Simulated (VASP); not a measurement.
CaLa7Ga8O24 (a cell with a defect), 40 atoms in the cell. The cell holds a defect, 40 atoms: a = 7.729 Å, b = 7.729 Å, c = 7.729 Å, α = 90.00°, β = 90.00°, γ = 90.00°. 

```yaml
Program: VASP 6.6.1
Task: single point
Functional: PBEsol
Potentials_or_basis: VASP PAW PBE potentials, release 64 (La, Ca_sv, Ga_d, O)
Cutoff: 520 eV
k_mesh: 1 × 1 × 1, shifted
Occupations: fermi-dirac, width 0.05 eV
Spin: no spin polarisation
Dipole_correction: no
Charge: -1
Further_INCAR_settings: LREAL = Auto; ALGO = Normal; EDIFF = 1e-06; NBANDS = 194; ISYM = 0; NELECT = 336.0
```

Potentials or basis: VASP PAW PBE potentials, release 64 (La, Ca_sv, Ga_d, O).

Run with:

```sh
$ cat potpaw_PBE.64/La/POTCAR potpaw_PBE.64/Ca_sv/POTCAR potpaw_PBE.64/Ga_d/POTCAR potpaw_PBE.64/O/POTCAR > POTCAR
$ mpirun -np 1 vasp_std > vasp.out
```

Hardware: 1 thread of Intel Xeon 8481C, on a shared host.

How long does it take, and how much memory?

It took 31 min on 1 thread of Intel Xeon 8481C, on a shared host, peak memory 0.67 GiB. Counts: scf iterations 23, k points 4.
